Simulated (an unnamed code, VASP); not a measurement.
**Rh: VASP beside the unnamed code**

Contents of POSCAR:

```
Rh
1.0
    0.0000000000      1.8445035000      1.9300732500
    1.8445035000      0.0000000000      1.9300732500
    1.8445035000      1.8445035000      0.0000000000
Rh
1
Direct
    0.0000000000      0.0000000000      0.0000000000
```

File INCAR.step1:

```
SYSTEM = Rh
PREC = Accurate
ENCUT = 520
ISMEAR = 0
SIGMA = 0.15
LREAL = .False.
LASPH = .True.
NELM = 60
NBANDS = 14
GGA = PE
ALGO = Normal
EDIFF = 1E-4
LWAVE = .True.
LCHARG = .False.
```

File INCAR.step2:

```
SYSTEM = Rh
PREC = Accurate
ENCUT = 520
EDIFF = 1E-6
ISMEAR = 0
SIGMA = 0.15
LREAL = .False.
LASPH = .True.
NELM = 60
ALGO = Normal
ISIF = 2
LWAVE = .False.
LCHARG = .False.
METAGGA = R2SCAN
LMIXTAU = .True.
NBANDS = 14
ISTART = 1
```

Contents of KPOINTS:

```
Automatic mesh
0
Gamma
  22 22 22
  0 0 0
```

Input for the unnamed code:

```yaml
crystal:
  lattice:
    - [0.0, 1.8445035, 1.93007325]
    - [1.8445035, 0.0, 1.93007325]
    - [1.8445035, 1.8445035, 0.0]
  atoms:
    - { symbol: Rh, position: [0.0, 0.0, 0.0] }
basis:
  ecutwfc: 500
kpoints:
  mp_grid: { grid: [22, 22, 22] }
hamiltonian:
  xc: r2scan
scf:
  occupations: { method: gaussian, width: 0.15 }
output:
  forces: true
  stress: true
  eigenvalues: true
```

Change from the starting cell: strain -0.030 along x and y, +0.015 along z, atoms carried along.

Alike in both runs: task single point; functional r2SCAN; k mesh 22 × 22 × 22; occupations gaussian, width 0.15 eV; no spin polarisation.

|  | VASP | unnamed code |
| --- | --- | --- |
| version | VASP 6.6.1 | unnamed code |
| potentials or method | VASP PAW PBE potentials, release 64 (Rh_pv) | scalar-relativistic, plane waves, PAW |
| plane-wave cutoff (eV) | 520 | 500 |
| valence electrons in the cell | 15 | 17 |

The unnamed code gave:

| Quantity | Value |
| --- | --- |
| gap on the k mesh at the Fermi level (eV) | none |
| pressure (GPa) | 14.2 |
| traceless stress, the component that is largest in VASP (GPa) | -8.68 |

Task: Which values does VASP return?

Result: gap on the k mesh at the Fermi level (eV): none; pressure (GPa): 15.6; traceless stress, the component that is largest in VASP (GPa): -8.73.

VASP's potentials were made for PBE, not for r2SCAN. A gap of «none» marks a metal or a gap that the smearing closes. VASP's potentials hold 15 valence electrons a cell and the unnamed code's 17, so a difference there can come from the potentials and not from the codes.

How long it took:

- unnamed code: 12 s of wall time on 1 thread of an Intel Xeon at 2.7 GHz, started by `dft run input.yaml --threads 1 --pin off --max-ram 2560MiB --backend cpu --events-out ev --progress --plain --runs-dir out`.

Each run was timed once on a shared host, so it is rough. A run may also have computed things that aren't shown. The unnamed code was a development build. These times show the scale of the cost.
